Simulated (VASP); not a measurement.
# Co (P6_3/mmc) in VASP: further runs

Runs on Co. Level: PBE. Tasks: single point, relaxation of cell and atoms.

Everything below comes from runs of VASP 6.6.1. Logs are shortened: lines on timing, memory, paths and dates and some standing lists are left out, and cuts for length are marked.

### 1 The cell of the first run

The structure is hexagonal, space group P6_3/mmc (No. 194). Conventional cell: a = 2.455 Å, b = 2.455 Å, c = 3.959 Å, α = 90.00°, β = 90.00°, γ = 120.00°. Co (site symmetry -6m2) has 12 Co at 2.43 to 2.45 Å within 3.2 Å.

### 2 Single point, PBE

File INCAR:

```
SYSTEM = Co
PREC = Accurate ; ENCUT = 520
EDIFF = 1E-6 ; ISMEAR = 0
SIGMA = 0.1 ; LREAL = .False.
LASPH = .True. ; NELM = 100
ALGO = Normal ; ISIF = 2
LWAVE = .False. ; LCHARG = .True.
GGA = PE ; LELF = .True.
LVHAR = .True. ; NBANDS = 16
```

File KPOINTS:

```
regular mesh
0
Gamma
  21 21 10
  0 0 0
```

File POSCAR:

```
Co
1.0
    2.4545828652      0.0000000000      0.0000000000
   -1.2272914326      2.1257311169      0.0000000000
    0.0000000000      0.0000000000      3.9586405961
Co
2
Direct
    0.3333333333      0.6666666667      0.2500000000
    0.6666666667      0.3333333333      0.7500000000
```

Potentials or basis: VASP PAW PBE potentials, release 64 (Co).

Launch:

```bash
> cat potpaw_PBE.64/Co/POTCAR > POTCAR
> mpirun -np 1 vasp_std > vasp.out
```

OUTCAR:

```text
SYSTEM = Co
   PREC = Accurate
   ENCUT = 520
   EDIFF = 1E-6
   ISMEAR = 0
   LREAL = .False.
   LASPH = .True.
   NELM = 100
   ISIF = 2
   GGA = PE

 ion  position               nearest neighbor table
   1  0.333  0.667  0.250-   2 2.43   2 2.43   2 2.43   2 2.43   2 2.43   2 2.43
   2  0.667  0.333  0.750-   1 2.43   1 2.43   1 2.43   1 2.43   1 2.43   1 2.43

  LATTYP: Found a hexagonal cell.
 ALAT       =     2.4545828652
 C/A-ratio  =     1.6127549215

  Lattice vectors:

 A1 = (   2.4545828652,   0.0000000000,   0.0000000000)
 A2 = (  -1.2272914326,   2.1257311169,   0.0000000000)
 A3 = (   0.0000000000,   0.0000000000,   3.9586405961)

Analysis of symmetry for initial positions (statically):
=====================================================================
 Subroutine PRICEL returns:
 Original cell was already a primitive cell.

 Routine SETGRP: Setting up the symmetry group for a
 hexagonal supercell.

 Subroutine GETGRP returns: Found 24 space group operations
 (whereof 12 operations were pure point group operations)
 out of a pool of 24 trial point group operations.

The static configuration has the point symmetry D_3d.
 The point group associated with its full space group is D_6h.

Analysis of symmetry for dynamics (positions and initial velocities):
=====================================================================
 Subroutine PRICEL returns:
 Original cell was already a primitive cell.

 Routine SETGRP: Setting up the symmetry group for a
 hexagonal supercell.

 Subroutine GETGRP returns: Found 24 space group operations
 (whereof 12 operations were pure point group operations)
 out of a pool of 24 trial point group operations.

The dynamic configuration has the point symmetry D_3d.
 The point group associated with its full space group is D_6h.

 Subroutine INISYM returns: Found 24 space group operations
 (whereof 12 operations are pure point group operations),
 and found     1 'primitive' translations

----------------------------------------------------------------------------------------

                                     Primitive cell

  volume of cell :      20.6553

  direct lattice vectors                    reciprocal lattice vectors
     2.454582865  0.000000000  0.000000000     0.407401198  0.235213191  0.000000000
    -1.227291433  2.125731117  0.000000000     0.000000000  0.470426383  0.000000000
     0.000000000  0.000000000  3.958640596     0.000000000  0.000000000  0.252611970

  length of vectors
     2.454582865  2.454582865  3.958640596     0.470426383  0.470426383  0.252611970

  position of ions in fractional coordinates (direct lattice)
     0.333333333  0.666666667  0.250000000
     0.666666667  0.333333333  0.750000000

  ion indices of the primitive-cell ions
   primitive index   ion index
                 1           1
                 2           2

----------------------------------------------------------------------------------------

 KPOINTS: regular mesh

Automatic generation of k-mesh.
 Grid dimensions read from file:
 generate k-points for:   21   21   10

 Generating k-lattice:

  Cartesian coordinates                     Fractional coordinates (reciprocal lattice)
     0.019400057  0.011200628  0.000000000     0.047619048  0.000000000  0.000000000
     0.000000000  0.022401256  0.000000000     0.000000000  0.047619048  0.000000000
     0.000000000  0.000000000  0.025261197     0.000000000  0.000000000  0.100000000

  Length of vectors
     0.022401256  0.022401256  0.025261197

  Shift w.r.t. Gamma in fractional coordinates (k-lattice)
     0.000000000  0.000000000  0.000000000

 Subroutine IBZKPT returns following result:
 ===========================================

 Found    288 irreducible k-points:

 Following reciprocal coordinates:
            Coordinates               Weight
  0.000000  0.000000  0.000000      1.000000
  0.047619 -0.000000  0.000000      6.000000
  0.095238  0.000000  0.000000      6.000000
  0.142857  0.000000  0.000000      6.000000
  0.190476  0.000000  0.000000      6.000000
  0.238095  0.000000  0.000000      6.000000
[... 16 lines left out ...]
  0.142857  0.095238  0.000000     12.000000
  0.190476  0.095238  0.000000     12.000000
 [... further k-points ...]
   k-points           NKPTS =    288   k-points in BZ     NKDIM =    288   number of bands    NBANDS=     16
   number of dos      NEDOS =    301   number of ions     NIONS =      2
   total plane-waves  NPLWV =   9720
   dimension x,y,z NGX =    18 NGY =   18 NGZ =   30
   dimension x,y,z NGXF=    36 NGYF=   36 NGZF=   60
   ions per type =               2
   NGX,Y,Z   is equivalent  to a cutoff of  12.19, 12.19, 12.60 a.u.
   NGXF,Y,Z  is equivalent  to a cutoff of  24.38, 24.38, 25.20 a.u.
 SYSTEM =  Co
   PREC   = accura    normal or accurate (medium, high low for compatibility)
   ISTART =      0    job   : 0-new  1-cont  2-samecut
   ICHARG =      2    charge: 1-file 2-atom 10-const
   ISPIN  =      1    spin polarized calculation?
   LNONCOLLINEAR =      F non collinear calculations
   LSORBIT =      F    spin-orbit coupling
   LASPH  =      T    aspherical Exc in radial PAW
   ENCUT  =  520.0 eV  38.22 Ry    6.18 a.u.   4.56  4.56  7.36*2*pi/ulx,y,z
   NELM   =    100;   NELMIN=  2; NELMDL= -5     # of ELM steps
   EDIFF  = 0.1E-05   stopping-criterion for ELM
   LREAL  =      F    real-space projection
   EDIFFG = 0.1E-04   stopping-criterion for IOM
   NSW    =      0    number of steps for IOM
   IBRION =     -1    ionic relax: 0-MD 1-quasi-New 2-CG
   NFREE  =      0    steps in history (QN), initial steepest desc. (CG)
   ISIF   =      2    stress and relaxation
   ISYM   =      2    0-nonsym 1-usesym 2-fastsym
   POTIM  = 0.5000    time-step for ionic-motion
   TEBEG  =    0.0;   TEEND  =   0.0 temperature during run
   PSTRESS=    0.0 pullay stress
   NELECT =      18.0000    total number of electrons
   NUPDOWN=      -1.0000    fix difference up-down
   EMIN   =  10.00;   EMAX   =-10.00  energy-range for DOS
   EFERMI =   0.00;   METHOD = LEGACY
   ISMEAR =     0;   SIGMA  =   0.10  broadening in eV -4-tet -1-fermi 0-gaus
   EFERMI_NEDOS =   21; number of points for ismear=-14 and -15
   IALGO  =     38    algorithm
   IMIX   =      4    mixing-type and parameters
     AMIX     =   0.40;   BMIX     =  1.00
     AMIX_MAG =   1.60;   BMIX_MAG =  1.00
  volume/ion in A,a.u.               =      10.33        69.69
  Fermi-wavevector in a.u.,A,eV,Ry     =   1.563706  2.954975 33.268624  2.445175
  Thomas-Fermi vector in A             =   2.666437
   LORBIT       =      0    0 simple, 1 ext, 2 COOP (PROOUT), +10 PAW based schemes
   GGA     = PE    functional components
   LHFCALC =     F    Hartree Fock is set to
   AEXX    =    0.0000 exact exchange contribution
   IVDW    =     0    specifies the selected vdW correction
   LEPSILON=     F    determine dielectric tensor
   LRPA    =     F    only Hartree local field effects (RPA)
 non-spin polarized calculation
 Gauss-broadening in eV      SIGMA  =   0.10
  energy-cutoff  :      520.00
  volume of cell :       20.66
 maximum number of plane-waves:       573
   NGX =  9   NGY =  9   NGZ = 15

 number of electron      17.9999973 magnetization

 Free energy of the ion-electron system (eV)
  ---------------------------------------------------
  ext. energy  EPLUGINS =         0.00000000
  ---------------------------------------------------
  free energy    TOTEN  =       -13.65233225 eV

  energy without entropy =      -13.62433489  energy(sigma->0) =      -13.63833357

 E-fermi :  10.9233     XC(G=0): -13.7143

 val. band max:       10.9211076295   @ k =   0.3810   0.1429   0.0000
 cond. band min:      10.9239562762   @ k =   0.1905   0.1905   0.4000
 fundamental gap:      0.0028486467
 Fermi energy:        10.9232633619

 k-point     1 :       0.0000    0.0000    0.0000
  band No.  band energies     occupation
      1       1.7620      2.00000
      2       6.0208      2.00000
      3       8.9935      2.00000
      4       9.0248      2.00000
      5       9.0248      2.00000
      6       9.3901      2.00000
[... 8 lines left out ...]
     15      36.5196      0.00000
     16      36.5331      0.00000

 k-point     2 :       0.0476   -0.0000    0.0000
  band No.  band energies     occupation
      1       1.8449      2.00000
      2       6.0745      2.00000
      3       8.8681      2.00000
      4       9.0664      2.00000
      5       9.1359      2.00000
      6       9.3675      2.00000
[... 8 lines left out ...]
     15      34.8846      0.00000
     16      35.4107      0.00000

 k-point     3 :       0.0952    0.0000    0.0000
  band No.  band energies     occupation
      1       2.0909      2.00000
      2       6.2280      2.00000
      3       8.7019      2.00000
      4       9.1892      2.00000
      5       9.2406      2.00000
      6       9.3311      2.00000
[... 8 lines left out ...]
     15      33.8680      0.00000
     16      33.9226      0.00000

 k-point     4 :       0.1429    0.0000    0.0000
  band No.  band energies     occupation
      1       2.4918      2.00000
      2       6.4560      2.00000
      3       8.5131      2.00000
      4       8.8610      2.00000
      5       9.1781      2.00000
      6       9.3862      2.00000
[... 8 lines left out ...]
     15      32.4892      0.00000
     16      33.3207      0.00000

 k-point     5 :       0.1905    0.0000    0.0000
  band No.  band energies     occupation
      1       3.0316      2.00000
      2       6.7088      2.00000
      3       8.3286      2.00000
      4       8.3552      2.00000
      5       9.0764      2.00000
      6       9.4146      2.00000
[... 8 lines left out ...]
     15      31.1492      0.00000
     16      32.8142      0.00000

 k-point     6 :       0.2381    0.0000    0.0000
  band No.  band energies     occupation
      1       3.6840      2.00000
      2       6.9045      2.00000
      3       7.9173      2.00000
      4       8.1961      2.00000
      5       9.0079      2.00000
      6       9.2761      2.00000
[... 8 lines left out ...]
     15      29.9226      0.00000
     16      32.0897      0.00000

 k-point     7 :       0.2857    0.0000    0.0000
  band No.  band energies     occupation
      1       4.4047      2.00000
      2       6.9624      2.00000
      3       7.5524      2.00000
      4       8.1565      2.00000
      5       9.0197      2.00000
      6       9.1434      2.00000
[... 8 lines left out ...]
     15      28.8308      0.00000
     16      30.2768      0.00000

 k-point     8 :       0.3333    0.0000    0.0000
  band No.  band energies     occupation
      1       5.1221      2.00000
      2       6.8933      2.00000
      3       7.2613      2.00000
      4       8.2007      2.00000
      5       9.0260      2.00000
      6       9.1200      2.00000
[... 8 lines left out ...]
     15      27.8991      0.00000
     16      28.5707      0.00000

 k-point     9 :       0.3810    0.0000    0.0000
  band No.  band energies     occupation
      1       5.7342      2.00000
      2       6.7733      2.00000
      3       7.0439      2.00000
      4       8.3211      2.00000
      5       8.9315      2.00000
      6       9.1420      2.00000
[... 8 lines left out ...]
     15      26.9876      0.00000
     16      27.1576      0.00000
[... 172 lines left out ...]
 k-point    19 :       0.3810    0.0476    0.0000
  band No.  band energies     occupation
      1       6.0173      2.00000
      2       6.7437      2.00000
      3       6.9695      2.00000
      4       8.3577      2.00000
      5       8.8625      2.00000
      6       9.1143      2.00000
[... 8 lines left out ...]
     15      26.1725      0.00000
     16      26.2956      0.00000

 k-point    20 :       0.4286    0.0476    0.0000
  band No.  band energies     occupation
      1       6.3327      2.00000
      2       6.6314      2.00000
      3       6.8639      2.00000
      4       8.5366      2.00000
      5       8.8244      2.00000
      6       9.0523      2.00000
[... 8 lines left out ...]
     15      25.0283      0.00000
     16      25.6852      0.00000

 k-point    21 :       0.4762    0.0476    0.0000
  band No.  band energies     occupation
      1       6.4735      2.00000
      2       6.5475      2.00000
      3       6.8287      2.00000
      4       8.6176      2.00000
      5       8.8120      2.00000
      6       9.0304      2.00000
[... 8 lines left out ...]
     15      24.4238      0.00000
     16      25.4189      0.00000

 k-point    22 :       0.0952    0.0952    0.0000
  band No.  band energies     occupation
      1       2.7276      2.00000
      2       6.5847      2.00000
      3       8.3978      2.00000
      4       8.6433      2.00000
      5       9.1655      2.00000
      6       9.3693      2.00000
[... 8 lines left out ...]
     15      29.6718      0.00000
     16      35.6327      0.00000

 k-point    23 :       0.1429    0.0952    0.0000
  band No.  band energies     occupation
      1       3.2592      2.00000
      2       6.8287      2.00000
      3       8.2025      2.00000
      4       8.2227      2.00000
      5       9.0833      2.00000
      6       9.2134      2.00000
[... 8 lines left out ...]
     15      28.3593      0.00000
     16      33.9408      0.00000

 k-point    24 :       0.1905    0.0952    0.0000
  band No.  band energies     occupation
      1       3.9020      2.00000
      2       7.0293      2.00000
      3       7.8428      2.00000
      4       8.0411      2.00000
      5       9.0299      2.00000
      6       9.0726      2.00000
[... 8 lines left out ...]
     15      27.3722      0.00000
     16      32.1571      0.00000

 [... further k-points ...]
[... 5 lines left out ...]
  --------------------------------------------------------------------------------------
  -------------------------------------------------------------------------------------
  Total       -0.0867877     -0.0867877     -0.0981555      0.0000000     -0.0000000     -0.0000000
  in kB       -6.7318861     -6.7318861     -7.6136540      0.0000000     -0.0000000     -0.0000000
  external PRESSURE =      -7.0258088 kB  Pullay stress =       0.0000000 kB

 VOLUME and BASIS-vectors are now :
 -----------------------------------------------------------------------------
  energy-cutoff  :      520.00
  volume of cell :       20.66
      direct lattice vectors                 reciprocal lattice vectors
     2.454582865  0.000000000  0.000000000     0.407401198  0.235213191  0.000000000
    -1.227291433  2.125731117  0.000000000     0.000000000  0.470426383  0.000000000
     0.000000000  0.000000000  3.958640596     0.000000000  0.000000000  0.252611970

 POSITION                                       TOTAL-FORCE (eV/Angst)
 -----------------------------------------------------------------------------------
     -0.00000      1.41715      0.98966         0.000000     -0.000000      0.000000
      1.22729      0.70858      2.96898        -0.000000      0.000000      0.000000
 -----------------------------------------------------------------------------------
    total drift:                               -0.000000     -0.000000     -0.000000

  FREE ENERGIE OF THE ION-ELECTRON SYSTEM (eV)
  ---------------------------------------------------
  free  energy   TOTEN  =       -13.6523322547 eV

  energy  without entropy=      -13.6243348869  energy(sigma->0) =      -13.63833357
```

Run time: 87 s. Hardware: 1 thread of Intel Xeon Platinum 8259CL at 2.50GHz (Skylake/Cascade Lake), shared host; peak memory 0.19 GiB.

What came out:

- Free energy: -13.6523 eV
- Pressure: -0.7 GPa
- Band gap on the k mesh: zero (band 9 reaches 11.28 eV, above the bottom of band 10 at 9.71 eV)

Stress tensor (GPa, compression positive):
```
-0.67  0.00  0.00
 0.00 -0.67  0.00
 0.00  0.00 -0.76
```

Levels at points of the mesh, in eV from the Fermi level:
```tsv
k point	band 6	band 7	band 8	band 9	band 10	band 11	band 12	band 13
(0.00, 0.00, 0.00)	-1.53	-1.53	-1.16	-1.16	-0.06	0.09	0.09	7.31
(0.00, 0.00, 0.50)	-1.98	-1.98	-1.98	-0.25	-0.25	-0.25	-0.25	15.88
```

Caveat: the run has no spin polarisation. Spin polarisation is off, so any magnetic state and its effect on volume and gap are missing.

### 3 Relaxation of cell and atoms, PBE

File INCAR:

```
SYSTEM = Co
PREC = Accurate
ENCUT = 600
EDIFF = 1E-7
ISMEAR = 0
SIGMA = 0.1
LREAL = .FALSE.
LASPH = .TRUE.
NELM = 100
ALGO = Normal
ISIF = 3
LWAVE = .FALSE.
LCHARG = .FALSE.
GGA = PE
IBRION = 2
NSW = 100
EDIFFG = -0.005
```

File KPOINTS:

```
regular mesh
0
G
  21 21 10
  0 0 0
```

File POSCAR:

```
Co
1.0
    2.4522717576      0.0000000000      0.0000000000
   -1.2261358788      2.1237296391      0.0000000000
    0.0000000000      0.0000000000      3.9672415792
Co
2
Direct
    0.3333333333      0.6666666667      0.2500000000
    0.6666666667      0.3333333333      0.7500000000
```

Potentials or basis: VASP PAW PBE potentials, release 64 (Co).

Launch:

```bash
> cat potpaw_PBE.64/Co/POTCAR > POTCAR
> mpirun -np 1 vasp_std > vasp.out
```

It took 7.3 min on 1 thread of AMD EPYC 7R13, shared host; peak memory 0.18 GiB.

The run converged. Its results:

```
Free energy                            : -13.6520 eV
Relaxed volume                         : 10.29 Å³/atom
Relaxed cell                           : a = 2.452 Å, b = 2.452 Å, c = 3.954 Å, α = 90.00°, β = 90.00°, γ = 120.00°
Space group after relaxing (to 0.05 Å) : P6_3/mmc (No. 194)
Energy gained by relaxing              : 0.2 meV/atom
Ionic steps                            : 5
Pressure after relaxing                : 0.0 GPa
Band gap on the k mesh                 : zero (band 9 reaches 11.34 eV, above the bottom of band 10 at 9.76 eV)
```

The path:
| step | energy change (eV) | largest force (eV/Å) | pressure (GPa) | volume (Å³) |
| --- | --- | --- | --- | --- |
| 1 | 0.0000 | 0.0000 | -0.97 | 20.66 |
| 2 | 0.0000 | 0.0000 | 1.32 | 20.47 |
| 3 | -0.0004 | 0.0000 | 0.15 | 20.57 |
| 4 | -0.0004 | 0.0000 | 0.13 | 20.57 |
| 5 | -0.0004 | 0.0000 | 0.00 | 20.58 |

Final structure:
```cif
data_structure
_symmetry_space_group_name_H-M 'P 1'
_symmetry_Int_Tables_number 1
_cell_length_a 2.4517
_cell_length_b 2.4517
_cell_length_c 3.9535
_cell_angle_alpha 90.000
_cell_angle_beta 90.000
_cell_angle_gamma 120.000
_cell_volume 20.58
loop_
_atom_site_label
_atom_site_type_symbol
_atom_site_fract_x
_atom_site_fract_y
_atom_site_fract_z
_atom_site_occupancy
Co1 Co 0.33333 0.66667 0.25000 1
Co2 Co 0.66667 0.33333 0.75000 1
```

Levels at points of the mesh, in eV from the Fermi level:
| k point | band 7 | band 8 | band 9 | band 10 | band 11 | band 12 |
| --- | --- | --- | --- | --- | --- | --- |
| (0.00, 0.00, 0.00) | -1.54 | -1.16 | -1.16 | -0.06 | 0.09 | 0.09 |
| (0.00, 0.00, 0.50) | -1.99 | -1.99 | -0.25 | -0.25 | -0.25 | -0.25 |

Caveat: the run has no spin polarisation. Spin polarisation is off, so any magnetic state and its effect on volume and gap are missing.

(Part 1 of 2 ends here.)
